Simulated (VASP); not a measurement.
# TiSi12N16 (a cell with a defect) in VASP: notebook

Runs on TiSi12N16 (a cell with a defect). Level: PBE. Tasks: single point.

All numbers are computed with VASP 6.6.1; they aren't measurements. Logs are shortened: lines on timing, memory, paths and dates and some standing lists are left out, and cuts for length are marked.

## (1) The cell of the first run

The cell holds a defect, 29 atoms: a = 7.663 Å, b = 7.663 Å, c = 5.852 Å, α = 90.00°, β = 90.00°, γ = 120.00°.

## (2) Single point, PBE

File INCAR:

```
PREC = Accurate ; ENCUT = 520
EDIFF = 1E-6 ; ISMEAR = -1
SIGMA = 0.01 ; LREAL = False
LASPH = True ; NELM = 120
ALGO = Normal ; ISIF = 2
LWAVE = False ; LCHARG = False
GGA = PE ; NBANDS = 90
GGA_COMPAT = False
```

File KPOINTS:

```
regular mesh
0
Gamma
  1 1 1
```

File POSCAR:

```
TiSi12N16
1.0
    7.6633883300      0.0000000000      0.0000000000
   -3.8316941700      6.6366889800      0.0000000000
    0.0000000000      0.0000000000      5.8522780000
Si N Ti
12 16 1
Direct
    0.2253639737      0.8199667057      0.3769525303
    0.4001881460      0.2243999989      0.1278245839
    0.8247837165      0.5952977474      0.1278620052
    0.1801681856      0.4126646598      0.3764156453
    0.5995371328      0.7764977409      0.3768433420
    0.7749287321      0.1799237547      0.1268553886
    0.2239802014      0.8176741469      0.8692404906
    0.4010111613      0.2255835710      0.6216488690
    0.8221100879      0.5877900881      0.6211090792
    0.1759533738      0.4078185686      0.8726935050
    0.5969238609      0.7736020198      0.8729487902
    0.7725783211      0.1796264679      0.6229931319
    0.3385797683      0.6719829743      0.3759341234
    0.6621523733      0.3307935639      0.1259459991
    0.9646755464      0.6617415722      0.3756159567
    0.2741493817      0.9579828163      0.1221746472
    0.6782994731      0.7157816216      0.1236827779
    0.3296419272      0.2987848317      0.3734250150
    0.0381045618      0.3334034496      0.1255468383
    0.7091859524      0.0385835468      0.3739974417
    0.3366009569      0.6680433592      0.8740697212
    0.6604981699      0.3291810128      0.6265170588
    0.9616201438      0.6531115159      0.8716371642
    0.2846976430      0.9630971135      0.6238584360
    0.6819827199      0.7139897642      0.6256051063
    0.3130428260      0.2794084529      0.8741228629
    0.0352799463      0.3386092081      0.6235544518
    0.7204453022      0.0402388903      0.8741510571
   -0.0201082410     -0.0409657588     -0.0510021909
```

Potentials or basis: VASP PAW PBE potentials, release 64 (Si, N, Ti_sv).

On the command line:

```
cat potpaw_PBE.64/Si/POTCAR potpaw_PBE.64/N/POTCAR potpaw_PBE.64/Ti_sv/POTCAR > POTCAR
mpirun -np 1 vasp_gam > vasp.out
```

OUTCAR:

```text
PREC = Accurate
   ENCUT = 520
   EDIFF = 1E-6
   ISMEAR = -1
   LREAL = False
   LASPH = True
   NELM = 120
   ISIF = 2
   GGA = PE

 ion  position               nearest neighbor table
   1  0.225  0.820  0.377-  24 1.73  13 1.74  15 1.74  16 1.76   7 2.88   4 2.96   7 2.97   3 3.04
                             9 3.04   5 3.05   8 3.06   2 3.06
   2  0.400  0.224  0.128-  18 1.73  14 1.75  26 1.76  16 1.77   8 2.89   8 2.96  29 3.01   6 3.06
                             1 3.06   3 3.07   4 3.08  10 3.09   7 3.10
   3  0.825  0.595  0.128-  15 1.72  23 1.75  14 1.77  17 1.77  29 2.64   9 2.89   9 2.97   6 3.01
                             1 3.04   7 3.06   2 3.07   5 3.07  11 3.09
   4  0.180  0.413  0.376-  13 1.74  27 1.74  19 1.75  18 1.75  10 2.90  10 2.95   1 2.96   5 3.02
                             8 3.07   6 3.07  12 3.07   2 3.08
   5  0.600  0.776  0.377-  13 1.74  25 1.75  20 1.75  17 1.75  11 2.90  11 2.95   4 3.02  12 3.05
                             1 3.05   6 3.06   3 3.07   9 3.08
   6  0.775  0.180  0.127-  20 1.72  28 1.75  19 1.75  14 1.76  12 2.90  12 2.95   3 3.01  29 3.01
                            10 3.06   2 3.06   5 3.06   4 3.07  11 3.08
   7  0.224  0.818  0.869-  24 1.73  21 1.75  16 1.76  23 1.76  29 2.63   1 2.88   1 2.97  10 2.97
                            11 3.04   9 3.04   3 3.06   8 3.08   2 3.10
   8  0.401  0.226  0.622-  22 1.73  18 1.74  24 1.75  26 1.76   2 2.89   2 2.96   9 3.03  12 3.04
                             1 3.06   4 3.07   7 3.08  10 3.08
   9  0.822  0.588  0.621-  15 1.72  22 1.73  23 1.73  25 1.77   3 2.89  12 2.96   3 2.97   8 3.03
                             1 3.04   7 3.04   5 3.08  11 3.10
  10  0.176  0.408  0.873-  27 1.73  19 1.74  21 1.74  26 1.76   4 2.90   4 2.95   7 2.97  29 3.02
                            11 3.04   6 3.06  12 3.06   8 3.08   2 3.09
  11  0.597  0.774  0.873-  17 1.74  21 1.74  25 1.74  28 1.77  29 2.58   5 2.90   5 2.95  10 3.04
                             7 3.04  12 3.07   6 3.08   3 3.09   9 3.10
  12  0.773  0.180  0.623-  20 1.73  28 1.74  22 1.74  27 1.76   6 2.90   6 2.95   9 2.96   8 3.04
                             5 3.05  10 3.06  11 3.07   4 3.07
  13  0.339  0.672  0.376-   4 1.74   1 1.74   5 1.74
  14  0.662  0.331  0.126-   2 1.75   6 1.76   3 1.77
  15  0.965  0.662  0.376-   9 1.72   3 1.72   1 1.74
  16  0.274  0.958  0.122-   7 1.76   1 1.76   2 1.77
  17  0.678  0.716  0.124-  11 1.74   5 1.75   3 1.77
  18  0.330  0.299  0.373-   2 1.73   8 1.74   4 1.75
  19  0.038  0.333  0.126-  10 1.74   4 1.75   6 1.75
  20  0.709  0.039  0.374-   6 1.72  12 1.73   5 1.75
  21  0.337  0.668  0.874-  11 1.74  10 1.74   7 1.75
  22  0.660  0.329  0.627-   8 1.73   9 1.73  12 1.74
  23  0.962  0.653  0.872-   9 1.73   3 1.75   7 1.76  29 2.32
  24  0.285  0.963  0.624-   1 1.73   7 1.73   8 1.75
  25  0.682  0.714  0.626-  11 1.74   5 1.75   9 1.77
  26  0.313  0.279  0.874-   8 1.76  10 1.76   2 1.76
  27  0.035  0.339  0.624-  10 1.73   4 1.74  12 1.76
  28  0.720  0.040  0.874-  12 1.74   6 1.75  11 1.77
  29  0.980  0.959  0.949-  23 2.32  11 2.58   7 2.63   3 2.64   2 3.01   6 3.01  10 3.02

  LATTYP: Found a hexagonal cell.
 ALAT       =     7.6633883300
 C/A-ratio  =     0.7636671597

  Lattice vectors:

 A1 = (   7.6633883300,   0.0000000000,   0.0000000000)
 A2 = (  -3.8316941700,   6.6366889800,   0.0000000000)
 A3 = (   0.0000000000,   0.0000000000,   5.8522780000)

Analysis of symmetry for initial positions (statically):
=====================================================================
 Subroutine PRICEL returns:
 Original cell was already a primitive cell.

 Routine SETGRP: Setting up the symmetry group for a
 hexagonal supercell.

 Subroutine GETGRP returns: Found  1 space group operations
 (whereof  1 operations were pure point group operations)
 out of a pool of 24 trial point group operations.

The static configuration has the point symmetry C_1 .

Analysis of symmetry for dynamics (positions and initial velocities):
=====================================================================
 Subroutine PRICEL returns:
 Original cell was already a primitive cell.

 Routine SETGRP: Setting up the symmetry group for a
 hexagonal supercell.

 Subroutine GETGRP returns: Found  1 space group operations
 (whereof  1 operations were pure point group operations)
 out of a pool of 24 trial point group operations.

The dynamic configuration has the point symmetry C_1 .

 Subroutine INISYM returns: Found  1 space group operations
 (whereof  1 operations are pure point group operations),
 and found     1 'primitive' translations

----------------------------------------------------------------------------------------

                                     Primitive cell

  volume of cell :     297.6441

  direct lattice vectors                    reciprocal lattice vectors
     7.663388330  0.000000000  0.000000000     0.130490582  0.075338772  0.000000000
    -3.831694170  6.636688980  0.000000000     0.000000000  0.150677545  0.000000000
     0.000000000  0.000000000  5.852278000     0.000000000  0.000000000  0.170873632

  length of vectors
     7.663388330  7.663388339  5.852278000     0.150677545  0.150677545  0.170873632

  position of ions in fractional coordinates (direct lattice)
     0.225363974  0.819966706  0.376952530
     0.400188146  0.224399999  0.127824584
     0.824783717  0.595297747  0.127862005
     0.180168186  0.412664660  0.376415645
     0.599537133  0.776497741  0.376843342
     0.774928732  0.179923755  0.126855389
[... 21 lines left out ...]
     0.720445302  0.040238890  0.874151057
     0.979891759  0.959034241  0.948997809

  ion indices of the primitive-cell ions
   primitive index   ion index
                 1           1
                 2           2
                 3           3
                 4           4
                 5           5
                 6           6
[... 21 lines left out ...]
                28          28
                29          29

----------------------------------------------------------------------------------------

 KPOINTS: regular mesh

Automatic generation of k-mesh.
 Grid dimensions read from file:
 generate k-points for:    1    1    1

 Generating k-lattice:

  Cartesian coordinates                     Fractional coordinates (reciprocal lattice)
     0.130490582  0.075338772  0.000000000     1.000000000  0.000000000  0.000000000
     0.000000000  0.150677545  0.000000000     0.000000000  1.000000000  0.000000000
     0.000000000  0.000000000  0.170873632     0.000000000  0.000000000  1.000000000

  Length of vectors
     0.150677545  0.150677545  0.170873632

  Shift w.r.t. Gamma in fractional coordinates (k-lattice)
     0.000000000  0.000000000  0.000000000

 Subroutine IBZKPT returns following result:
 ===========================================

 Found      1 irreducible k-points:

 Following reciprocal coordinates:
            Coordinates               Weight
  0.000000  0.000000  0.000000      1.000000
   k-points           NKPTS =      1   k-points in BZ     NKDIM =      1   number of bands    NBANDS=     90
   number of dos      NEDOS =    301   number of ions     NIONS =     29
   total plane-waves  NPLWV = 172800
   dimension x,y,z NGX =    60 NGY =   60 NGZ =   48
   dimension x,y,z NGXF=   120 NGYF=  120 NGZF=   96
   ions per type =              12  16   1
   NGX,Y,Z   is equivalent  to a cutoff of  13.02, 13.02, 13.64 a.u.
   NGXF,Y,Z  is equivalent  to a cutoff of  26.03, 26.03, 27.27 a.u.
 SYSTEM =  unknown system
   PREC   = accura    normal or accurate (medium, high low for compatibility)
   ISTART =      0    job   : 0-new  1-cont  2-samecut
   ICHARG =      2    charge: 1-file 2-atom 10-const
   ISPIN  =      1    spin polarized calculation?
   LNONCOLLINEAR =      F non collinear calculations
   LSORBIT =      F    spin-orbit coupling
   LASPH  =      T    aspherical Exc in radial PAW
   ENCUT  =  520.0 eV  38.22 Ry    6.18 a.u.  14.25 14.25 10.88*2*pi/ulx,y,z
   NELM   =    120;   NELMIN=  2; NELMDL= -5     # of ELM steps
   EDIFF  = 0.1E-05   stopping-criterion for ELM
   LREAL  =      F    real-space projection
   EDIFFG = 0.1E-04   stopping-criterion for IOM
   NSW    =      0    number of steps for IOM
   IBRION =     -1    ionic relax: 0-MD 1-quasi-New 2-CG
   NFREE  =      0    steps in history (QN), initial steepest desc. (CG)
   ISIF   =      2    stress and relaxation
   ISYM   =      2    0-nonsym 1-usesym 2-fastsym
   POTIM  = 0.5000    time-step for ionic-motion
   TEBEG  =    0.0;   TEEND  =   0.0 temperature during run
   PSTRESS=    0.0 pullay stress
   NELECT =     140.0000    total number of electrons
   NUPDOWN=      -1.0000    fix difference up-down
   EMIN   =  10.00;   EMAX   =-10.00  energy-range for DOS
   EFERMI =   0.00;   METHOD = LEGACY
   ISMEAR =    -1;   SIGMA  =   0.01  broadening in eV -4-tet -1-fermi 0-gaus
   EFERMI_NEDOS =   21; number of points for ismear=-14 and -15
   IALGO  =     38    algorithm
   IMIX   =      4    mixing-type and parameters
     AMIX     =   0.40;   BMIX     =  1.00
     AMIX_MAG =   1.60;   BMIX_MAG =  1.00
  volume/ion in A,a.u.               =      10.26        69.26
  Fermi-wavevector in a.u.,A,eV,Ry     =   1.273166  2.405935 22.054393  1.620952
  Thomas-Fermi vector in A             =   2.406005
   LORBIT       =      0    0 simple, 1 ext, 2 COOP (PROOUT), +10 PAW based schemes
   GGA     = PE    functional components
   LHFCALC =     F    Hartree Fock is set to
   AEXX    =    0.0000 exact exchange contribution
   IVDW    =     0    specifies the selected vdW correction
   LEPSILON=     F    determine dielectric tensor
   LRPA    =     F    only Hartree local field effects (RPA)
 non-spin polarized calculation
  energy-cutoff  :      520.00
  volume of cell :      297.64
 maximum number of plane-waves:      3980
 NGX is ok and might be reduce to    60
   NGX = 29   NGY = 29   NGZ = 21

 number of electron     139.9999997 magnetization

 Free energy of the ion-electron system (eV)
  ---------------------------------------------------
  ext. energy  EPLUGINS =         0.00000000
  ---------------------------------------------------
  free energy    TOTEN  =      -228.25186770 eV

  energy without entropy =     -228.25186770  energy(sigma->0) =     -228.25186770

 E-fermi :  10.3707     XC(G=0): -11.0975

 val. band max:       10.1698555824   @ k =   0.0000   0.0000   0.0000
 cond. band min:      10.5714349259   @ k =   0.0000   0.0000   0.0000
 fundamental gap:      0.4015793435
 Fermi energy:        10.3706970131

 k-point     1 :       0.0000    0.0000    0.0000
  band No.  band energies     occupation
      1     -46.5432      2.00000
      2     -23.1252      2.00000
      3     -22.9690      2.00000
      4     -22.7286      2.00000
      5     -10.8655      2.00000
      6      -9.5401      2.00000
[... 74 lines left out ...]
     81      12.5302      0.00000
     82      12.7800      0.00000
 [bands above 82 left out]

------------------------ aborting loop because EDIFF is reached ----------------------------------------

  FORCE on cell =-STRESS in cart. coord.  units (eV):
  Direction    XX          YY          ZZ          XY          YZ          ZX
  --------------------------------------------------------------------------------------
  -------------------------------------------------------------------------------------
  Total       -9.7183273     -5.6388176     38.3104550      1.6247483     -0.3902167     -0.7098474
  in kB      -52.3124256    -30.3529832    206.2199351      8.7457979     -2.1004830     -3.8210115
  external PRESSURE =      41.1848421 kB  Pullay stress =       0.0000000 kB

 VOLUME and BASIS-vectors are now :
 -----------------------------------------------------------------------------
  energy-cutoff  :      520.00
  volume of cell :      297.64
      direct lattice vectors                 reciprocal lattice vectors
     7.663388330  0.000000000  0.000000000     0.130490582  0.075338772  0.000000000
    -3.831694170  6.636688980  0.000000000     0.000000000  0.150677545  0.000000000
     0.000000000  0.000000000  5.852278000     0.000000000  0.000000000  0.170873632

 POSITION                                       TOTAL-FORCE (eV/Angst)
 -----------------------------------------------------------------------------------
     -1.41481      5.44186      2.20603         0.057308      0.072966     -0.003302
      2.20697      1.48927      0.74807         0.012359     -0.092685     -0.064567
      4.03964      3.95081      0.74828        -0.207121      0.072497     -0.032025
     -0.20051      2.73873      2.20289         0.034999     -0.070682     -0.025590
      1.61918      5.15337      2.20539        -0.004848     -0.113368     -0.024927
      5.24917      1.19410      0.74239        -0.019738     -0.067917     -0.048155
[... 21 lines left out ...]
      5.36687      0.26705      5.11578         0.030791     -0.098375     -0.097755
      3.83457      6.36481      5.55380         0.067530      1.337687      2.461600
 -----------------------------------------------------------------------------------
    total drift:                               -0.000093      0.000164     -0.000391

  FREE ENERGIE OF THE ION-ELECTRON SYSTEM (eV)
  ---------------------------------------------------
  free  energy   TOTEN  =      -228.2518676979 eV

  energy  without entropy=     -228.2518676963  energy(sigma->0) =     -228.25186770
```

Wall time 78 s (1 thread of Intel Xeon Platinum 8375C at 2.90GHz (Ice Lake), shared host); peak memory 0.4 GiB.

What came out:

```yaml
Free_energy: -228.2519 eV
Pressure: 4.1 GPa
Largest_force: 2.802 eV/Å
```

Forces in eV/Å, atoms in the order of the input:
```
Si   0.057  0.073 -0.003
Si   0.012 -0.093 -0.065
Si  -0.207  0.072 -0.032
Si   0.035 -0.071 -0.026
Si  -0.005 -0.113 -0.025
Si  -0.020 -0.068 -0.048
Si  -0.270  0.115 -0.233
Si   0.030 -0.052 -0.095
Si  -0.162 -0.221 -0.120
Si   0.133 -0.044 -0.143
Si   0.238 -0.033 -0.133
Si  -0.084 -0.075 -0.092
N   -0.040 -0.058 -0.054
N    0.052 -0.007 -0.008
N    0.008 -0.033 -0.046
N   -0.032 -0.094 -0.087
N   -0.077 -0.098  0.042
N   -0.037 -0.143 -0.126
N    0.217 -0.318 -0.114
N    0.044 -0.075 -0.102
N   -0.028  0.056 -0.095
N    0.023 -0.094 -0.040
N   -0.463  0.308 -0.149
N    0.263  0.089 -0.184
N    0.107 -0.193 -0.210
N    0.143 -0.008 -0.111
N   -0.037 -0.061 -0.065
N    0.031 -0.098 -0.098
Ti   0.068  1.338  2.462
```

Caveat: the k points lie up to 1.07 Å⁻¹ apart, too coarse for converged energies, forces and pressures.

[end of part 1 of 2]
